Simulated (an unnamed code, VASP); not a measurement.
## BaTe: VASP beside the unnamed code

POSCAR

```
BaTe
1.0
    0.0353238684      3.5677107110      3.5677107110
    3.5677107110      0.0353238684      3.5677107110
    3.5677107110      3.5677107110      0.0353238684
Ba Te
1 1
Direct
    0.0000000000      0.0000000000      0.0000000000
    0.5000000000      0.5000000000      0.5000000000
```

The input INCAR.step1:

```
SYSTEM = BaTe
ALGO = Normal
EDIFF = 1E-5
ENCUT = 520
GGA = PE
ISIF = 2
ISMEAR = 0
LASPH = .TRUE.
LCHARG = .FALSE.
LREAL = .FALSE.
LWAVE = .TRUE.
NBANDS = 15
NELM = 100
PREC = Accurate
SIGMA = 0.01
```

INCAR.step2

```
SYSTEM = BaTe
ALGO = Normal
EDIFF = 1E-6
ENCUT = 520
GGA = PE
HFSCREEN = 0.2079
ISIF = 2
ISMEAR = 0
ISTART = 1
LASPH = .TRUE.
LCHARG = .FALSE.
LHFCALC = .TRUE.
LREAL = .FALSE.
LWAVE = .FALSE.
NBANDS = 15
NELM = 100
PREC = Accurate
PRECFOCK = Normal
SIGMA = 0.01
```

The input KPOINTS:

```
k-points
0
G
  4 4 4
  0 0 0
```

Input for the unnamed code:

```yaml
crystal:
  lattice:
    - [0.0353238684, 3.567710711, 3.567710711]
    - [3.567710711, 0.0353238684, 3.567710711]
    - [3.567710711, 3.567710711, 0.0353238684]
  atoms:
    - { symbol: Ba, position: [0.0, 0.0, 0.0] }
    - { symbol: Te, position: [0.5, 0.5, 0.5] }
kpoints:
  mp_grid: { grid: [4, 4, 4] }
  band_path:
    path:
      - [0.0, 0.0, 0.0]
      - [0.5, 0.0, 0.5]
      - [0.625, 0.25, 0.625]
      - [0.375, 0.375, 0.75]
      - [0.5, 0.5, 0.5]
      - [0.5, 0.25, 0.75]
      - [0.0, 0.5, 0.5]
    npoints: 1
hamiltonian:
  xc: hse06
scf:
  occupations: { method: fixed }
  n_extra_bands: 4
output:
  forces: true
  stress: true
  eigenvalues: true
```

Change from the starting cell: shear_111 strain +1.5%.

Alike in both runs: task single point; functional HSE06; k mesh 4 × 4 × 4; no spin polarisation.

|  | VASP | unnamed code |
| --- | --- | --- |
| version | VASP 6.6.1 | unnamed code |
| potentials or method | VASP PAW PBE potentials, release 64 (Ba_sv, Te) | plane waves, PAW |
| plane-wave cutoff (eV) | 520 | 420 |
| occupations | gaussian, width 0.01 eV | fixed |
| valence electrons in the cell | 16 | 26 |

The unnamed code gave:

```
gap on the k mesh at the Fermi level (eV)                     : 2.36
pressure (GPa)                                                : -0.6
traceless stress, the component that is largest in VASP (GPa) : -0.13
```

Question: Estimate VASP's values.

Answer: gap on the k mesh at the Fermi level (eV): 2.31; pressure (GPa): -0.5; traceless stress, the component that is largest in VASP (GPa): -0.13.

VASP's potentials hold 16 valence electrons a cell and the unnamed code's 26, so a difference there can come from the potentials and not from the codes. The unnamed code's warnings: stress exchange threshold loose, stress scf threshold loose.

Neither program's run includes spin-orbit coupling.

How long it took:

|  | VASP | unnamed code |
| --- | --- | --- |
| wall time | not given | 13 s |
| run on | 1 core | 4 threads |
| processor | Intel Xeon 6975P-C (Granite Rapids) | AMD EPYC 9R45 (Zen 5) |
| launch command | `mpirun -np 1 vasp_std > vasp.out` | `dft run input.yaml --threads 4 --pin off --max-ram 4608MiB --backend cpu --events-out ev --progress --plain --runs-dir out` |

Each time is that of a single run on a shared host, so it is rough. A run may also have computed things that aren't shown. The unnamed code was a development build.
